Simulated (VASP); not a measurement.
Input of a VASP 6.6.1 run:

File INCAR:

```
  PREC = Accurate
  ENCUT = 600
  EDIFF = 1E-6
  ISMEAR = 0
  SIGMA = 0.1
  LREAL = F
  LASPH = T
  NELM = 80
  ALGO = Normal
  ISIF = 3
  LWAVE = F
  LCHARG = F
  GGA = PE
  IBRION = 2
  NSW = 90
  EDIFFG = -0.04
```

KPOINTS

```
Automatic mesh
0
Gamma
  6 6 6
```

The input POSCAR:

```
Fe
1.0
    0.0000000000      2.3755431895      2.3755431895
    2.3755431895      0.0000000000      2.3755431895
    2.3755431895      2.3755431895      0.0000000000
Fe
2
Direct
    0.5000000000      0.5000000000      0.5000000000
    0.7500000000      0.7500000000      0.7500000000
```

Potentials or basis: VASP PAW PBE potentials, release 64 (Fe).

Command:

```console
$ cat potpaw_PBE.64/Fe/POTCAR > POTCAR
$ mpirun -np 1 vasp_std > vasp.out
```

Task: Estimate the relaxed cell.

Result: a = 3.435 Å, b = 3.435 Å, c = 3.435 Å, α = 60.00°, β = 60.00°, γ = 60.00°.

Task: Predict the band gap on the k mesh.

Result: Zero (band 8 reaches 3.95 eV, above the bottom of band 9 at 3.27 eV).

Task: What does it give for the space group after relaxing (to 0.05 Å)?

Result: Fd-3m (No. 227).

Task: Predict the relaxed volume.

Result: 14.33 Å³/atom.

The path:
| step | energy change (eV) | largest force (eV/Å) | pressure (GPa) | volume (Å³) |
| --- | --- | --- | --- | --- |
| 1 | 0.0000 | 0.0000 | 11.56 | 26.81 |
| 2 | 0.0020 | 0.0000 | -9.19 | 30.74 |
| 3 | -0.0622 | 0.0000 | -0.10 | 28.66 |

Caveat: the k points lie up to 0.37 Å⁻¹ apart in the final cell; the run has no spin polarisation. Spin polarisation is off, so any magnetic state and its effect on volume and gap are missing.

Timing: the PBE cell relaxation behind this (2 atoms in its input) needed 15 s of wall time on one MPI rank of Intel Xeon 6975P-C (Granite Rapids). The host was shared, so the time is rough.
